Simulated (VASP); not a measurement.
# Re (P6_3/mmc) in VASP: single point with LDA

Aim: the single point of Re with LDA.

All numbers are computed with VASP 6.6.1; they aren't measurements. Logs are shortened: lines on timing, memory, paths and dates and some standing lists are left out, and cuts for length are marked.

### Step 1. The cell of the first run

The structure is hexagonal, space group P6_3/mmc (No. 194). The conventional cell has a = 2.737 Å, b = 2.737 Å, c = 4.419 Å, α = 90.00°, β = 90.00°, γ = 120.00°. Re (site symmetry -6m2) has 12 Re at 2.72 to 2.74 Å within 3.6 Å.

### Step 2. Single point, LDA

File INCAR:

```
SYSTEM = Re
PREC = Accurate ; ENCUT = 600
EDIFF = 1E-6 ; ISMEAR = -1
SIGMA = 0.05 ; LREAL = .FALSE.
LASPH = .TRUE. ; NELM = 120
ALGO = Normal ; ISIF = 2
LWAVE = .FALSE. ; LCHARG = .FALSE.
NBANDS = 14 ; GGA_COMPAT = .FALSE.
```

File KPOINTS:

```
Automatic mesh
0
G
  8 8 5
  0 0 0
```

File POSCAR:

```
Re
1.0
    2.7366701073      0.0000000000      0.0000000000
   -1.3683350536      2.3700258347      0.0000000000
    0.0000000000      0.0000000000      4.4192344632
Re
2
Direct
    0.3333333333      0.6666666667      0.2500000000
    0.6666666667      0.3333333333      0.7500000000
```

Potentials or basis: VASP PAW LDA potentials, release 64 (Re).

Launch:

```bash
$ cat potpaw_LDA.64/Re/POTCAR > POTCAR
$ mpirun -np 1 vasp_std > vasp.out
```

OUTCAR:

```text
SYSTEM = Re
   PREC = Accurate
   ENCUT = 600
   EDIFF = 1E-6
   ISMEAR = -1
   LREAL = .FALSE.
   LASPH = .TRUE.
   NELM = 120
   ISIF = 2

 ion  position               nearest neighbor table
   1  0.333  0.667  0.250-   2 2.72   2 2.72   2 2.72   2 2.72   2 2.72   2 2.72
   2  0.667  0.333  0.750-   1 2.72   1 2.72   1 2.72   1 2.72   1 2.72   1 2.72

  LATTYP: Found a hexagonal cell.
 ALAT       =     2.7366701073
 C/A-ratio  =     1.6148217688

  Lattice vectors:

 A1 = (   2.7366701073,   0.0000000000,   0.0000000000)
 A2 = (  -1.3683350536,   2.3700258347,   0.0000000000)
 A3 = (   0.0000000000,   0.0000000000,   4.4192344632)

Analysis of symmetry for initial positions (statically):
=====================================================================
 Subroutine PRICEL returns:
 Original cell was already a primitive cell.

 Routine SETGRP: Setting up the symmetry group for a
 hexagonal supercell.

 Subroutine GETGRP returns: Found 24 space group operations
 (whereof 12 operations were pure point group operations)
 out of a pool of 24 trial point group operations.

The static configuration has the point symmetry D_3d.
 The point group associated with its full space group is D_6h.

Analysis of symmetry for dynamics (positions and initial velocities):
=====================================================================
 Subroutine PRICEL returns:
 Original cell was already a primitive cell.

 Routine SETGRP: Setting up the symmetry group for a
 hexagonal supercell.

 Subroutine GETGRP returns: Found 24 space group operations
 (whereof 12 operations were pure point group operations)
 out of a pool of 24 trial point group operations.

The dynamic configuration has the point symmetry D_3d.
 The point group associated with its full space group is D_6h.

 Subroutine INISYM returns: Found 24 space group operations
 (whereof 12 operations are pure point group operations),
 and found     1 'primitive' translations

----------------------------------------------------------------------------------------

                                     Primitive cell

  volume of cell :      28.6631

  direct lattice vectors                    reciprocal lattice vectors
     2.736670107  0.000000000  0.000000000     0.365407580  0.210968164  0.000000000
    -1.368335054  2.370025835  0.000000000     0.000000000  0.421936329  0.000000000
     0.000000000  0.000000000  4.419234463     0.000000000  0.000000000  0.226283536

  length of vectors
     2.736670107  2.736670107  4.419234463     0.421936329  0.421936329  0.226283536

  position of ions in fractional coordinates (direct lattice)
     0.333333333  0.666666667  0.250000000
     0.666666667  0.333333333  0.750000000

  ion indices of the primitive-cell ions
   primitive index   ion index
                 1           1
                 2           2

----------------------------------------------------------------------------------------

 KPOINTS: Automatic mesh

Automatic generation of k-mesh.
 Grid dimensions read from file:
 generate k-points for:    8    8    5

 Generating k-lattice:

  Cartesian coordinates                     Fractional coordinates (reciprocal lattice)
     0.045675947  0.026371021  0.000000000     0.125000000 -0.000000000  0.000000000
     0.000000000  0.052742041  0.000000000     0.000000000  0.125000000  0.000000000
     0.000000000  0.000000000  0.045256707     0.000000000  0.000000000  0.200000000

  Length of vectors
     0.052742041  0.052742041  0.045256707

  Shift w.r.t. Gamma in fractional coordinates (k-lattice)
     0.000000000  0.000000000  0.000000000

 Subroutine IBZKPT returns following result:
 ===========================================

 Found     30 irreducible k-points:

 Following reciprocal coordinates:
            Coordinates               Weight
  0.000000  0.000000  0.000000      1.000000
  0.125000 -0.000000  0.000000      6.000000
  0.250000 -0.000000  0.000000      6.000000
  0.375000  0.000000  0.000000      6.000000
  0.500000 -0.000000  0.000000      3.000000
  0.125000  0.125000  0.000000      6.000000
[... 16 lines left out ...]
  0.250000 -0.000000  0.400000     12.000000
  0.375000  0.000000  0.400000     12.000000
 [... further k-points ...]
   k-points           NKPTS =     30   k-points in BZ     NKDIM =     30   number of bands    NBANDS=     14
   number of dos      NEDOS =    301   number of ions     NIONS =      2
   total plane-waves  NPLWV =  20736
   dimension x,y,z NGX =    24 NGY =   24 NGZ =   36
   dimension x,y,z NGXF=    48 NGYF=   48 NGZF=   72
   ions per type =               2
   NGX,Y,Z   is equivalent  to a cutoff of  14.58, 14.58, 13.54 a.u.
   NGXF,Y,Z  is equivalent  to a cutoff of  29.16, 29.16, 27.09 a.u.
 SYSTEM =  Re
   PREC   = accura    normal or accurate (medium, high low for compatibility)
   ISTART =      0    job   : 0-new  1-cont  2-samecut
   ICHARG =      2    charge: 1-file 2-atom 10-const
   ISPIN  =      1    spin polarized calculation?
   LNONCOLLINEAR =      F non collinear calculations
   LSORBIT =      F    spin-orbit coupling
   LASPH  =      T    aspherical Exc in radial PAW
   ENCUT  =  600.0 eV  44.10 Ry    6.64 a.u.   5.47  5.47  8.83*2*pi/ulx,y,z
   NELM   =    120;   NELMIN=  2; NELMDL= -5     # of ELM steps
   EDIFF  = 0.1E-05   stopping-criterion for ELM
   LREAL  =      F    real-space projection
   EDIFFG = 0.1E-04   stopping-criterion for IOM
   NSW    =      0    number of steps for IOM
   IBRION =     -1    ionic relax: 0-MD 1-quasi-New 2-CG
   NFREE  =      0    steps in history (QN), initial steepest desc. (CG)
   ISIF   =      2    stress and relaxation
   ISYM   =      2    0-nonsym 1-usesym 2-fastsym
   POTIM  = 0.5000    time-step for ionic-motion
   TEBEG  =    0.0;   TEEND  =   0.0 temperature during run
   PSTRESS=    0.0 pullay stress
   NELECT =      14.0000    total number of electrons
   NUPDOWN=      -1.0000    fix difference up-down
   EMIN   =  10.00;   EMAX   =-10.00  energy-range for DOS
   EFERMI =   0.00;   METHOD = LEGACY
   ISMEAR =    -1;   SIGMA  =   0.05  broadening in eV -4-tet -1-fermi 0-gaus
   EFERMI_NEDOS =   21; number of points for ismear=-14 and -15
   IALGO  =     38    algorithm
   IMIX   =      4    mixing-type and parameters
     AMIX     =   0.40;   BMIX     =  1.00
     AMIX_MAG =   1.60;   BMIX_MAG =  1.00
  volume/ion in A,a.u.               =      14.33        96.71
  Fermi-wavevector in a.u.,A,eV,Ry     =   1.289268  2.436364 22.615779  1.662213
  Thomas-Fermi vector in A             =   2.421172
   LORBIT       =      0    0 simple, 1 ext, 2 COOP (PROOUT), +10 PAW based schemes
   GGA     = CA    functional components
   LHFCALC =     F    Hartree Fock is set to
   AEXX    =    0.0000 exact exchange contribution
   IVDW    =     0    specifies the selected vdW correction
   LEPSILON=     F    determine dielectric tensor
   LRPA    =     F    only Hartree local field effects (RPA)
 non-spin polarized calculation
  energy-cutoff  :      600.00
  volume of cell :       28.66
 maximum number of plane-waves:       984
 NGX is ok and might be reduce to    24

 number of electron      14.0000000 magnetization

 Free energy of the ion-electron system (eV)
  ---------------------------------------------------
  ext. energy  EPLUGINS =         0.00000000
  ---------------------------------------------------
  free energy    TOTEN  =       -27.54137271 eV

  energy without entropy =      -27.53134663  energy(sigma->0) =      -27.53635967

 E-fermi :   8.1724     XC(G=0): -13.9845

 val. band max:        8.1157768956   @ k =   0.1250   0.1250   0.0000
 cond. band min:       8.1886621094   @ k =   0.3750   0.2500   0.4000
 fundamental gap:      0.0728852137
 Fermi energy:         8.1723601173

 k-point     1 :       0.0000    0.0000    0.0000
  band No.  band energies     occupation
      1      -1.7903      2.00000
      2       1.3757      2.00000
      3       6.5016      2.00000
      4       6.5016      2.00000
      5       6.5141      2.00000
      6       7.3735      2.00000
      7       7.3735      2.00000
      8       8.3503      0.05540
      9       8.3503      0.05540
     10       8.9923      0.00000
     11      11.6569      0.00000
     12      11.6569      0.00000
     13      18.5710      0.00000
     14      22.4256      0.00000

 k-point     2 :       0.1250   -0.0000    0.0000
  band No.  band energies     occupation
      1      -1.1457      2.00000
      2       1.9610      2.00000
      3       5.5713      2.00000
      4       6.8947      2.00000
      5       6.9464      2.00000
      6       7.1049      2.00000
      7       7.3701      2.00000
      8       7.8886      1.99316
      9       7.9435      1.97966
     10       8.2025      0.70765
     11      11.9619      0.00000
     12      13.8962      0.00000
     13      18.5092      0.00000
     14      23.8096      0.00000

 k-point     3 :       0.2500   -0.0000    0.0000
  band No.  band energies     occupation
      1       0.4501      2.00000
      2       2.7914      2.00000
      3       4.7384      2.00000
      4       5.0727      2.00000
      5       6.3158      2.00000
      6       7.0410      2.00000
      7       7.5382      1.99999
      8       8.7852      0.00001
      9       8.7968      0.00001
     10       9.5154      0.00000
     11      12.4134      0.00000
     12      17.1171      0.00000
     13      18.0178      0.00000
     14      23.7778      0.00000
[... 324 lines left out ...]
 k-point    23 :       0.2500   -0.0000    0.4000
  band No.  band energies     occupation
      1       1.5451      2.00000
      2       2.6383      2.00000
      3       4.1452      2.00000
      4       4.9112      2.00000
      5       5.9383      2.00000
      6       6.7230      2.00000
      7       7.6107      1.99997
      8       8.3096      0.12083
      9      10.1778      0.00000
     10      10.6440      0.00000
     11      11.2818      0.00000
     12      12.6013      0.00000
     13      21.9759      0.00000
     14      24.4956      0.00000

 k-point    24 :       0.3750    0.0000    0.4000
  band No.  band energies     occupation
      1       1.6428      2.00000
      2       2.2802      2.00000
      3       3.8587      2.00000
      4       4.4398      2.00000
      5       7.5175      2.00000
      6       7.7968      1.99891
      7       8.3726      0.03578
      8       9.3322      0.00000
      9      11.5297      0.00000
     10      11.5879      0.00000
     11      11.9732      0.00000
     12      13.2953      0.00000
     13      20.1492      0.00000
     14      21.9314      0.00000

 [... further k-points ...]

------------------------ aborting loop because EDIFF is reached ----------------------------------------

  FORCE on cell =-STRESS in cart. coord.  units (eV):
  Direction    XX          YY          ZZ          XY          YZ          ZX
  --------------------------------------------------------------------------------------
  -------------------------------------------------------------------------------------
  Total        0.2886908      0.2886908      0.3242361      0.0000000      0.0000000      0.0000000
  in kB       16.1369315     16.1369315     18.1238046      0.0000000      0.0000000      0.0000000
  external PRESSURE =      16.7992225 kB  Pullay stress =       0.0000000 kB

 VOLUME and BASIS-vectors are now :
 -----------------------------------------------------------------------------
  energy-cutoff  :      600.00
  volume of cell :       28.66
      direct lattice vectors                 reciprocal lattice vectors
     2.736670107  0.000000000  0.000000000     0.365407580  0.210968164  0.000000000
    -1.368335054  2.370025835  0.000000000     0.000000000  0.421936329  0.000000000
     0.000000000  0.000000000  4.419234463     0.000000000  0.000000000  0.226283536

 POSITION                                       TOTAL-FORCE (eV/Angst)
 -----------------------------------------------------------------------------------
     -0.00000      1.58002      1.10481         0.000000      0.000000      0.000000
      1.36834      0.79001      3.31443         0.000000     -0.000000      0.000000
 -----------------------------------------------------------------------------------
    total drift:                                0.000000     -0.000000     -0.000000

  FREE ENERGIE OF THE ION-ELECTRON SYSTEM (eV)
  ---------------------------------------------------
  free  energy   TOTEN  =       -27.5413727094 eV

  energy  without entropy=      -27.5313466256  energy(sigma->0) =      -27.53635967
```

It took 10 s on 1 thread of Intel Xeon 8481C, shared host; peak memory 0.15 GiB.

What came out:

| Quantity | Value |
| --- | --- |
| Free energy | -27.5414 eV |
| Pressure | 1.7 GPa |
| Band gap on the k mesh | zero (bands 7 and 8 overlap by 2.96 eV) |

Levels at points of the mesh, in eV from the Fermi level:
```
           k point  band 5  band 6  band 7  band 8  band 9  band 10
(0.00, 0.00, 0.00)   -1.66   -0.80   -0.80    0.18    0.18     0.82
(0.50, 0.00, 0.00)   -1.65   -1.39   -0.60    4.12    4.55     4.68
```

Caveat: spin-orbit coupling is left out, which moves the levels of the heavy elements.

The gap in the log of VASP goes by the Fermi energy; the results here count the filled bands.